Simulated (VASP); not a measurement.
Here is a VASP 6.6.1 calculation.

Contents of INCAR:

```
SYSTEM = Cd7S
  PREC = Accurate
  ENCUT = 500
  EDIFF = 1E-6
  ISMEAR = 0
  SIGMA = 0.2
  LREAL = .False.
  LASPH = .True.
  NELM = 120
  ALGO = Normal
  ISIF = 2
  LWAVE = .False.
  LCHARG = .True.
  GGA = PE
  LELF = .True.
  LVHAR = .True.
  NBANDS = 55
  GGA_COMPAT = .False.
```

File KPOINTS:

```
regular mesh
0
Gamma
  3 3 3
  0 0 0
```

Contents of POSCAR:

```
Cd7S
1.0
    7.1190007441      0.0000000028      0.0000000000
   -3.5595003745      6.1652354925      0.0000000000
    0.0000000000      0.0000000000      4.3935753553
Cd S
7 1
Direct
    0.0222268825      0.5111134413      0.0000000000
    0.4888865587      0.9777731175      0.0000000000
    0.4888865587      0.5111134413      0.0000000000
    0.1523287310      0.8476712690      0.5000000000
    0.1523287310      0.3046574621      0.5000000000
    0.6953425379      0.8476712690      0.5000000000
    0.6666666667      0.3333333333      0.5000000000
    0.0000000000      0.0000000000      0.0000000000
```

Potentials or basis: VASP PAW PBE potentials, release 64 (Cd, S).

Launch:

```console
$ cat potpaw_PBE.64/Cd/POTCAR potpaw_PBE.64/S/POTCAR > POTCAR
$ mpirun -np 1 vasp_std > vasp.out
```

(1) Estimate the largest force.

(2) Estimate the band gap on the k mesh.

Results:

(1) 0.059 eV/Å.

(2) zero (bands 45 and 46 overlap by 0.71 eV).

Caveat: the k points lie up to 0.48 Å⁻¹ apart, too coarse for converged energies and pressures of a metal; semilocal functionals underestimate gaps, and a narrow one can read as zero.

Run time: the PBE single point behind this (8 atoms in its input) took 72 s (wall time) on one MPI rank of Intel Xeon 8481C. The host was shared with other jobs.
